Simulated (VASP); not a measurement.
A run of VASP 6.6.1:

INCAR

```
SYSTEM = GaP
PREC     = Accurate       ! precision mode
ENCUT    = 400            ! plane-wave cutoff, eV
EDIFF    = 1E-6           ! SCF threshold, eV
ISMEAR   = 0              ! smearing method
SIGMA    = 0.05           ! smearing width, eV
LREAL    = .FALSE.        ! projectors in reciprocal space
LASPH    = .TRUE.         ! aspherical terms in the spheres
NELM     = 120            ! most SCF steps
ALGO     = Normal         ! electronic algorithm
ISIF     = 2              ! what is computed and relaxed
LWAVE    = .FALSE.        ! write WAVECAR
LCHARG   = .FALSE.        ! write CHGCAR
LDIPOL   = .TRUE.       
IDIPOL   = 3            
DIPOL    = 0.5 0.5 0.409
GGA      = PE             ! functional
IVDW     = 12             ! dispersion correction
NBANDS   = 26             ! bands
GGA_COMPAT= .FALSE.      
NELMDL   = -8
```

Contents of KPOINTS:

```
Automatic mesh
0
G
  9 9 1
  0 0 0
```

File POSCAR:

```
GaP
1.0
    3.8810979877      0.0000000000      0.0000000000
   -1.9405489939      3.3611294519      0.0000000000
    0.0000000000      0.0000000000     18.2908083458
Ga P
2 2
Direct
    0.3333333333      0.6666666667      0.2676428554
    0.6666666667      0.3333333333      0.5713694085
    0.6666666667      0.3333333333      0.2460252119
    0.3333333333      0.6666666667      0.5497517651
```

Potentials or basis: VASP PAW PBE potentials, release 64 (Ga_d, P).

Command:

```sh
$ cat potpaw_PBE.64/Ga_d/POTCAR potpaw_PBE.64/P/POTCAR > POTCAR
$ mpirun -np 1 vasp_std > vasp.out
```

Hardware: 1 thread of Intel(R) Xeon(R) 6975P-C (Granite Rapids) (shared host).

**Question.** Estimate the wall time of this run.

**Answer.** Wall time 110 s on 1 thread of Intel(R) Xeon(R) 6975P-C (Granite Rapids), on a shared host, peak memory 0.31 GiB. Counts: scf iterations 24, k points 12.
